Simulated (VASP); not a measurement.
Set up this calculation in VASP 6.6.1, as the native input.

```yaml
Task: single point
Functional: r2SCAN
Potentials_or_basis: VASP PAW PBE potentials, release 64 (Mg, S)
Cutoff: 660 eV
k_mesh: 6 × 6 × 6
Occupations: gaussian, width 0.1 eV
Spin: no spin polarisation
Dipole_correction: no
Further_INCAR_settings: ALGO = Normal; EDIFF = 1e-06; NBANDS = 11
```

Crystal: MgS.

```
CELL_PARAMETERS angstrom
0.00000 2.60000 2.60000
2.60000 0.00000 2.60000
2.60000 2.60000 0.00000
ATOMIC_POSITIONS crystal
Mg 0.00000 0.00000 0.00000
S 0.50000 0.50000 0.50000
```

These files were run (other wordings do the same):

POSCAR

```
MgS
1.0
    0.0000000000      2.6000000000      2.6000000000
    2.6000000000      0.0000000000      2.6000000000
    2.6000000000      2.6000000000      0.0000000000
Mg S
1 1
Direct
    0.0000000000      0.0000000000      0.0000000000
    0.5000000000      0.5000000000      0.5000000000
```

INCAR.step1

```
PREC = Accurate ; ENCUT = 660
ISMEAR = 0 ; SIGMA = 0.1
LREAL = False ; LASPH = True
NELM = 120 ; NBANDS = 11
GGA = PE ; ALGO = Normal
EDIFF = 1E-5 ; LWAVE = True
LCHARG = False ; GGA_COMPAT = False
```

INCAR.step2

```
PREC = Accurate ; ENCUT = 660
EDIFF = 1E-6 ; ISMEAR = 0
SIGMA = 0.1 ; LREAL = False
LASPH = True ; NELM = 120
ALGO = Normal ; ISIF = 2
LWAVE = False ; LCHARG = True
METAGGA = R2SCAN ; LMIXTAU = True
LELF = True ; LVHAR = True
NBANDS = 11 ; ISTART = 1
GGA_COMPAT = False
```

KPOINTS

```
regular mesh
0
Gamma
  6 6 6
```

Potentials or basis: VASP PAW PBE potentials, release 64 (Mg, S).

Command:

```sh
$ cat potpaw_PBE.64/Mg/POTCAR potpaw_PBE.64/S/POTCAR > POTCAR
$ cp INCAR.step1 INCAR
$ mpirun -np 1 vasp_std > vasp.out
$ cp INCAR.step2 INCAR
$ mpirun -np 1 vasp_std > vasp.out
```

It gave:

```
Pressure               : -0.3 GPa
Band gap on the k mesh : 3.44 eV (least direct gap 4.63 eV)
```

Caveat: the PAW data sets were made with another functional, which shifts forces and pressure a little.

Wall time 38 s on 1 thread of Intel(R) Xeon(R) Processor (Emerald Rapids), on a shared host, peak memory 0.19 GiB.
